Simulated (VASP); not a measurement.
Set up this calculation in VASP 6.6.1, as the native input.

- Task: relaxation of cell and atoms
- Functional: PBE
- Potentials or basis: VASP PAW PBE potentials, release 64 (Hf_pv, N)
- Cutoff: 600 eV
- k mesh: 10 × 10 × 6
- Occupations: fermi-dirac, width 0.05 eV
- Spin: no spin polarisation
- Target pressure: 0.0059 GPa
- Dipole correction: no
- Further INCAR settings: ALGO = Normal; EDIFF = 1e-06; IBRION = 2; EDIFFG = -0.005; NSW = 60; ISIF = 3

The structure of HfN (NiAs type) lies in POSCAR:

```
HfN
1.0
    3.2721884675      0.0000000000      0.0000000000
   -1.6360942337      2.8337983388      0.0000000000
    0.0000000000      0.0000000000      5.0718921246
Hf N
2 2
Direct
    0.0000000000      0.0000000000      0.0000000000
    0.0000000000      0.0000000000      0.5000000000
    0.3333333333      0.6666666667      0.2500000000
    0.6666666667      0.3333333333      0.7500000000
```

One way to write it, as run:

INCAR

```
SYSTEM = HfN
  ALGO = Normal
  EDIFF = 1E-6
  EDIFFG = -0.005
  ENCUT = 600
  GGA = PE
  IBRION = 2
  ISIF = 3
  ISMEAR = -1
  LASPH = .TRUE.
  LCHARG = .FALSE.
  LREAL = .FALSE.
  LWAVE = .FALSE.
  NELM = 80
  NSW = 60
  PREC = Accurate
  PSTRESS = 0.059
  SIGMA = 0.05
```

KPOINTS

```
k-points
0
G
  10 10 6
  0 0 0
```

Potentials or basis: VASP PAW PBE potentials, release 64 (Hf_pv, N).

Command:

```bash
$ cat potpaw_PBE.64/Hf_pv/POTCAR potpaw_PBE.64/N/POTCAR > POTCAR
$ mpirun -np 1 vasp_std > vasp.out
```

It gave:

```yaml
Relaxed_volume: 12.13 Å³/atom
Relaxed_cell: a = 3.150 Å, b = 3.150 Å, c = 5.647 Å, α = 90.00°, β = 90.00°, γ = 120.00°
Space_group_after_relaxing_to_0.1_Å: P6_3/mmc (No. 194)
Energy_change_on_relaxing_the_run_minimises_the_enthalpy: -227.6 meV/atom
Ionic_steps: 9
Pressure_after_relaxing: 0.0 GPa
Band_gap_on_the_k_mesh: zero (bands 15 and 16 overlap by 1.51 eV)
```

Caveat: the cell is relaxed towards a set pressure, so the run minimises the enthalpy, not the energy; spin-orbit coupling is left out, which moves the levels of the heavy elements.

It took 2.5 min on 1 thread of Intel(R) Xeon(R) 6975P-C (Granite Rapids), with other jobs on the host, peak memory 0.23 GiB.
